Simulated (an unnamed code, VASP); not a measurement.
# Sc3Pd in VASP and in the unnamed code

```
Sc Pd
1.0
     0.00000    3.45199    3.45199
     3.45199    0.00000    3.45199
     3.45199    3.45199    0.00000
Sc Pd
3 1
Direct
  0.25000 0.25000 0.25000
  0.75000 0.75000 0.75000
  0.50000 0.50000 0.50000
  0.00000 0.00000 0.00000
```

Alike in both runs: functional PBE; k mesh 5 × 5 × 5; no spin polarisation.

The unnamed code relaxed the structure, and its values are those at the end. VASP's run is a single point on that final structure, the one shown.

```csv
,VASP,unnamed code
version,VASP 6.6.1,unnamed code
potentials or method,"VASP PAW PBE potentials, release 64 (Sc_sv, Pd)",PAW plane waves
plane-wave cutoff (eV),500,420
occupations,"fermi-dirac, width 0.1 eV",fermi-dirac
valence electrons in the cell,43,51
```

|  | VASP | unnamed code | unnamed code less VASP |
| --- | --- | --- | --- |
| gap on the k mesh at the Fermi level (eV) | none | none | - |
| pressure (GPa) | 0.1 | 0.0 | -0.10 |

A gap of «none» marks a metal or a gap that the smearing closes. VASP's potentials hold 43 valence electrons a cell and the unnamed code's 51, so a difference there can come from the potentials and not from the codes.

Time and hardware:

- unnamed code: 5.7 s of wall time on 1 thread of an Intel Xeon Platinum 8559C (Emerald Rapids), started by `dft run input.yaml --threads 1 --pin off --max-ram 2560MiB --backend cpu --events-out ev --progress --plain --runs-dir out`.

Each time is that of a single run on a host shared with other jobs, which can slow it. The unnamed code's time covers its whole relaxation, of 5 steps. The unnamed code was a development build.
